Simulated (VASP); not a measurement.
# Ta4Au3 in VASP: a series of runs

Ta4Au3 is run at these levels: PBE; tasks: single point.

Program: VASP 6.6.1. These are calculated values, not measurements. Logs are shortened: lines on timing, memory, paths and dates and some standing lists are left out, and cuts for length are marked.

## (1) The cell of the first run

The cell holds a slab with vacuum, 7 atoms: a = 2.914 Å, b = 2.914 Å, c = 29.296 Å, α = 90.00°, β = 90.00°, γ = 90.00°.

## (2) Single point, PBE

Contents of INCAR:

```
ALGO = Normal ; DIPOL = 0.5 0.5 0.501
EDIFF = 1E-6 ; ENCUT = 400
GGA = PE ; GGA_COMPAT = F
IDIPOL = 3 ; ISIF = 2
ISMEAR = 0 ; LASPH = T
LCHARG = F ; LDIPOL = T
LREAL = F ; LWAVE = F
NBANDS = 48 ; NELM = 120
NELMDL = -8 ; PREC = Accurate
SIGMA = 0.1
```

Contents of KPOINTS:

```
k-points
0
Gamma
  9 9 1
```

Contents of POSCAR:

```
Ta4Au3
1.0
    2.9136429400      0.0000000000      0.0000000000
    0.0000000000      2.9136429400      0.0000000000
    0.0000000000      0.0000000000     29.2959694186
Ta Au
4 3
Direct
    0.5000000000      0.5000000000      0.2901423018
    0.5000000000      0.5000000000      0.4300474374
    0.5000000000      0.5000000000      0.5713270632
    0.5000000000      0.5000000000      0.7124024678
    0.0000000000      0.0000000000      0.3600948644
    0.0000000000      0.0000000000      0.5006949039
    0.0000000000      0.0000000000      0.6419295176
```

Potentials or basis: VASP PAW PBE potentials, release 64 (Ta_pv, Au).

Run with:

```bash
cat potpaw_PBE.64/Ta_pv/POTCAR potpaw_PBE.64/Au/POTCAR > POTCAR
mpirun -np 1 vasp_std > vasp.out
```

OUTCAR:

```text
EDIFF = 1E-6
   ENCUT = 400
   GGA = PE
   ISIF = 2
   ISMEAR = 0
   LASPH = T
   LREAL = F
   NELM = 120
   NELMDL = -8
   PREC = Accurate

 ion  position               nearest neighbor table
   1  0.500  0.500  0.290-   5 2.91   5 2.91   5 2.91   5 2.91
   2  0.500  0.500  0.430-   5 2.91   5 2.91   5 2.91   5 2.91   6 2.92   6 2.92   6 2.92   6 2.92

   3  0.500  0.500  0.571-   7 2.92   7 2.92   7 2.92   7 2.92   6 2.92   6 2.92   6 2.92   6 2.92

   4  0.500  0.500  0.712-   7 2.92   7 2.92   7 2.92   7 2.92
   5  0.000  0.000  0.360-   1 2.91   1 2.91   1 2.91   1 2.91   2 2.91   2 2.91   2 2.91   2 2.91

   6  0.000  0.000  0.501-   3 2.92   3 2.92   3 2.92   3 2.92   2 2.92   2 2.92   2 2.92   2 2.92

   7  0.000  0.000  0.642-   4 2.92   4 2.92   4 2.92   4 2.92   3 2.92   3 2.92   3 2.92   3 2.92

  LATTYP: Found a simple tetragonal cell.
 ALAT       =     2.9136429400
 C/A-ratio  =    10.0547562010

  Lattice vectors:

 A1 = (   2.9136429400,   0.0000000000,   0.0000000000)
 A2 = (   0.0000000000,   2.9136429400,   0.0000000000)
 A3 = (   0.0000000000,   0.0000000000,  29.2959694186)

Analysis of symmetry for initial positions (statically):
=====================================================================
 Subroutine PRICEL returns:
 Original cell was already a primitive cell.

 Routine SETGRP: Setting up the symmetry group for a
 simple tetragonal supercell.

 Subroutine GETGRP returns: Found  8 space group operations
 (whereof  8 operations were pure point group operations)
 out of a pool of 16 trial point group operations.

The static configuration has the point symmetry C_4v.

Analysis of symmetry for dynamics (positions and initial velocities):
=====================================================================
 Subroutine PRICEL returns:
 Original cell was already a primitive cell.

 Routine SETGRP: Setting up the symmetry group for a
 simple tetragonal supercell.

 Subroutine GETGRP returns: Found  8 space group operations
 (whereof  8 operations were pure point group operations)
 out of a pool of 16 trial point group operations.

The dynamic configuration has the point symmetry C_4v.

 Subroutine INISYM returns: Found  8 space group operations
 (whereof  8 operations are pure point group operations),
 and found     1 'primitive' translations

----------------------------------------------------------------------------------------

                                     Primitive cell

  volume of cell :     248.7027

  direct lattice vectors                    reciprocal lattice vectors
     2.913642940  0.000000000  0.000000000     0.343212954  0.000000000  0.000000000
     0.000000000  2.913642940  0.000000000     0.000000000  0.343212954  0.000000000
     0.000000000  0.000000000 29.295969419     0.000000000  0.000000000  0.034134388

  length of vectors
     2.913642940  2.913642940 29.295969419     0.343212954  0.343212954  0.034134388

  position of ions in fractional coordinates (direct lattice)
     0.500000000  0.500000000  0.290142302
     0.500000000  0.500000000  0.430047437
     0.500000000  0.500000000  0.571327063
     0.500000000  0.500000000  0.712402468
     0.000000000  0.000000000  0.360094864
     0.000000000  0.000000000  0.500694904
     0.000000000  0.000000000  0.641929518

  ion indices of the primitive-cell ions
   primitive index   ion index
                 1           1
                 2           2
                 3           3
                 4           4
                 5           5
                 6           6
                 7           7

----------------------------------------------------------------------------------------

 KPOINTS: k-points

Automatic generation of k-mesh.
 Grid dimensions read from file:
 generate k-points for:    9    9    1

 Generating k-lattice:

  Cartesian coordinates                     Fractional coordinates (reciprocal lattice)
     0.038134773  0.000000000  0.000000000     0.111111111  0.000000000  0.000000000
     0.000000000  0.038134773  0.000000000     0.000000000  0.111111111  0.000000000
     0.000000000  0.000000000  0.034134388     0.000000000  0.000000000  1.000000000

  Length of vectors
     0.038134773  0.038134773  0.034134388

  Shift w.r.t. Gamma in fractional coordinates (k-lattice)
     0.000000000  0.000000000  0.000000000

 Subroutine IBZKPT returns following result:
 ===========================================

 Found     15 irreducible k-points:

 Following reciprocal coordinates:
            Coordinates               Weight
  0.000000  0.000000  0.000000      1.000000
  0.111111  0.000000  0.000000      4.000000
  0.222222  0.000000  0.000000      4.000000
  0.333333  0.000000  0.000000      4.000000
  0.444444  0.000000  0.000000      4.000000
  0.111111  0.111111  0.000000      4.000000
  0.222222  0.111111  0.000000      8.000000
  0.333333  0.111111  0.000000      8.000000
  0.444444  0.111111  0.000000      8.000000
  0.222222  0.222222  0.000000      4.000000
  0.333333  0.222222  0.000000      8.000000
  0.444444  0.222222  0.000000      8.000000
  0.333333  0.333333  0.000000      4.000000
  0.444444  0.333333  0.000000      8.000000
  0.444444  0.444444  0.000000      4.000000
   k-points           NKPTS =     15   k-points in BZ     NKDIM =     15   number of bands    NBANDS=     48
   number of dos      NEDOS =    301   number of ions     NIONS =      7
   total plane-waves  NPLWV =  76800
   dimension x,y,z NGX =    20 NGY =   20 NGZ =  192
   dimension x,y,z NGXF=    40 NGYF=   40 NGZF=  384
   ions per type =               4   3
   NGX,Y,Z   is equivalent  to a cutoff of  11.41, 11.41, 10.90 a.u.
   NGXF,Y,Z  is equivalent  to a cutoff of  22.82, 22.82, 21.79 a.u.
 SYSTEM =  unknown system
   PREC   = accura    normal or accurate (medium, high low for compatibility)
   ISTART =      0    job   : 0-new  1-cont  2-samecut
   ICHARG =      2    charge: 1-file 2-atom 10-const
   ISPIN  =      1    spin polarized calculation?
   LNONCOLLINEAR =      F non collinear calculations
   LSORBIT =      F    spin-orbit coupling
   LASPH  =      T    aspherical Exc in radial PAW
   ENCUT  =  400.0 eV  29.40 Ry    5.42 a.u.   4.75  4.75 47.77*2*pi/ulx,y,z
   NELM   =    120;   NELMIN=  2; NELMDL= -8     # of ELM steps
   EDIFF  = 0.1E-05   stopping-criterion for ELM
   LREAL  =      F    real-space projection
   EDIFFG = 0.1E-04   stopping-criterion for IOM
   NSW    =      0    number of steps for IOM
   IBRION =     -1    ionic relax: 0-MD 1-quasi-New 2-CG
   NFREE  =      0    steps in history (QN), initial steepest desc. (CG)
   ISIF   =      2    stress and relaxation
   ISYM   =      2    0-nonsym 1-usesym 2-fastsym
   POTIM  = 0.5000    time-step for ionic-motion
   TEBEG  =    0.0;   TEEND  =   0.0 temperature during run
   PSTRESS=    0.0 pullay stress
   NELECT =      77.0000    total number of electrons
   NUPDOWN=      -1.0000    fix difference up-down
   EMIN   =  10.00;   EMAX   =-10.00  energy-range for DOS
   EFERMI =   0.00;   METHOD = LEGACY
   ISMEAR =     0;   SIGMA  =   0.10  broadening in eV -4-tet -1-fermi 0-gaus
   EFERMI_NEDOS =   21; number of points for ismear=-14 and -15
   IALGO  =     38    algorithm
   IMIX   =      4    mixing-type and parameters
     AMIX     =   0.40;   BMIX     =  1.00
     AMIX_MAG =   1.60;   BMIX_MAG =  1.00
  volume/ion in A,a.u.               =      35.53       239.76
  Fermi-wavevector in a.u.,A,eV,Ry     =   1.107503  2.092877 16.688400  1.226563
  Thomas-Fermi vector in A             =   2.244018
   LORBIT       =      0    0 simple, 1 ext, 2 COOP (PROOUT), +10 PAW based schemes
   GGA     = PE    functional components
   LHFCALC =     F    Hartree Fock is set to
   AEXX    =    0.0000 exact exchange contribution
   IVDW    =     0    specifies the selected vdW correction
   LEPSILON=     F    determine dielectric tensor
   LRPA    =     F    only Hartree local field effects (RPA)
 non-spin polarized calculation
 Gauss-broadening in eV      SIGMA  =   0.10
  energy-cutoff  :      400.00
  volume of cell :      248.70
 maximum number of plane-waves:      4555
 NGX is ok and might be reduce to    20
   NGX =  9   NGY =  9   NGZ = 95

 dipolmoment           0.000000      0.000000      0.000215 electrons x Angstroem

 number of electron      77.0000005 magnetization

 dipolmoment           0.000000      0.000000     -0.000308 electrons x Angstroem

 Free energy of the ion-electron system (eV)
  ---------------------------------------------------
  ext. energy  EPLUGINS =         0.00000000
  ---------------------------------------------------
  free energy    TOTEN  =       -53.70919228 eV

  energy without entropy =      -53.67541899  energy(sigma->0) =      -53.69230563

 E-fermi :   1.5286     XC(G=0):  -7.0737

 val. band max:        1.5231430572   @ k =   0.3333   0.2222   0.0000
 cond. band min:       1.5556516355   @ k =   0.3333   0.3333   0.0000
 fundamental gap:      0.0325085784
 Fermi energy:         1.5286039545

 k-point     1 :       0.0000    0.0000    0.0000
  band No.  band energies     occupation
      1     -33.5459      2.00000
      2     -33.5316      2.00000
      3     -33.4851      2.00000
      4     -33.4827      2.00000
      5     -32.8594      2.00000
      6     -32.8594      2.00000
[... 40 lines left out ...]
     47       3.9571      0.00000
     48       4.5265      0.00000

 k-point     2 :       0.1111    0.0000    0.0000
  band No.  band energies     occupation
      1     -33.5364      2.00000
      2     -33.5231      2.00000
      3     -33.4768      2.00000
      4     -33.4745      2.00000
      5     -32.9409      2.00000
      6     -32.9345      2.00000
[... 655 lines left out ...]
 k-point    15 :       0.4444    0.4444    0.0000
  band No.  band energies     occupation
      1     -33.4254      2.00000
      2     -33.4236      2.00000
      3     -33.4195      2.00000
      4     -33.4176      2.00000
      5     -33.3999      2.00000
      6     -33.3903      2.00000
[... 40 lines left out ...]
     47       5.4718      0.00000
     48       5.6141      0.00000

------------------------ aborting loop because EDIFF is reached ----------------------------------------

 vacuum level on the upper side and lower side of the slab       (xc-potential included)        -0.152        -0.149

  FORCE on cell =-STRESS in cart. coord.  units (eV):
  Direction    XX          YY          ZZ          XY          YZ          ZX
  --------------------------------------------------------------------------------------
  -------------------------------------------------------------------------------------
  Total       -4.8462253     -4.8462253      0.3606394      0.0000000      0.0000000      0.0000000
  in kB      -31.2200538    -31.2200538      2.3232892      0.0000000      0.0000000      0.0000000
  external PRESSURE =     -20.0389395 kB  Pullay stress =       0.0000000 kB

 VOLUME and BASIS-vectors are now :
 -----------------------------------------------------------------------------
  energy-cutoff  :      400.00
  volume of cell :      248.70
      direct lattice vectors                 reciprocal lattice vectors
     2.913642940  0.000000000  0.000000000     0.343212954  0.000000000  0.000000000
     0.000000000  2.913642940  0.000000000     0.000000000  0.343212954  0.000000000
     0.000000000  0.000000000 29.295969419     0.000000000  0.000000000  0.034134388

 POSITION                                       TOTAL-FORCE (eV/Angst)
 -----------------------------------------------------------------------------------
      1.45682      1.45682      8.50000         0.000000      0.000000     -0.107935
      1.45682      1.45682     12.59866        -0.000000      0.000000      0.132472
      1.45682      1.45682     16.73758        -0.000000      0.000000     -0.002141
      1.45682      1.45682     20.87052        -0.000000      0.000000     -0.004788
      0.00000      0.00000     10.54933        -0.000000     -0.000000     -0.021904
      0.00000      0.00000     14.66834        -0.000000     -0.000000      0.006333
      0.00000      0.00000     18.80595        -0.000000     -0.000000     -0.002037
 -----------------------------------------------------------------------------------
    total drift:                                0.000000     -0.000000     -0.000282

  FREE ENERGIE OF THE ION-ELECTRON SYSTEM (eV)
  ---------------------------------------------------
  free  energy   TOTEN  =       -53.7091922767 eV

  energy  without entropy=      -53.6754189908  energy(sigma->0) =      -53.69230563

 vacuum level on the upper side and lower side of the slab         6.341         6.349
```

Run time: 8 min. Hardware: 1 thread of Intel Xeon 8259CL, shared host; peak memory 0.32 GiB.

What came out:

```
Free energy            : -53.7092 eV
Largest force          : 0.132 eV/Å
Band gap on the k mesh : zero (an odd number of electrons rules out a gap without spin polarisation)
```

Forces in eV/Å, atoms in the order of the input:
```
Ta   0.000  0.000 -0.108
Ta   0.000  0.000  0.132
Ta   0.000  0.000 -0.002
Ta   0.000  0.000 -0.005
Au   0.000  0.000 -0.022
Au   0.000  0.000  0.006
Au   0.000  0.000 -0.002
```

Caveat: spin-orbit coupling is left out, which moves the levels of the heavy elements.

## (3) Single point, PBE

Contents of INCAR:

```
  PREC = Accurate
  ENCUT = 400
  EDIFF = 1E-6
  ISMEAR = 0
  SIGMA = 0.1
  LREAL = F
  LASPH = T
  NELM = 120
  ALGO = Normal
  ISIF = 2
  LWAVE = F
  LCHARG = F
  LDIPOL = T
  IDIPOL = 3
  DIPOL = 0.5 0.5 0.501
  GGA = PE
  NBANDS = 48
  GGA_COMPAT = F
  NELMDL = -8
```

Contents of KPOINTS:

```
regular mesh
0
Gamma
  17 17 1
```

POSCAR is that of step 2.

Potentials or basis: VASP PAW PBE potentials, release 64 (Ta_pv, Au).

Run with:

```bash
cat potpaw_PBE.64/Ta_pv/POTCAR potpaw_PBE.64/Au/POTCAR > POTCAR
mpirun -np 1 vasp_std > vasp.out
```

Wall time 24 min (1 thread of Intel Xeon 8259CL, shared host); peak memory 0.45 GiB.

The run converged. Its results:

* Free energy: -53.7135 eV
* Largest force: 0.115 eV/Å
* Band gap on the k mesh: zero (an odd number of electrons rules out a gap without spin polarisation)

Forces in eV/Å, atoms in the order of the input:
```
Ta   0.000  0.000 -0.101
Ta   0.000  0.000  0.115
Ta   0.000  0.000  0.005
Ta   0.000  0.000 -0.005
Au   0.000  0.000 -0.046
Au   0.000  0.000  0.009
Au   0.000  0.000  0.023
```

Levels at points of the mesh, in eV from the Fermi level:
| k point | band 37 | band 38 | band 39 | band 40 | band 41 | band 42 |
| --- | --- | --- | --- | --- | --- | --- |
| (0.00, 0.00, 0.00) | -1.69 | -1.00 | -0.25 | -0.22 | 0.37 | 0.91 |

Caveat: spin-orbit coupling is left out, which moves the levels of the heavy elements.
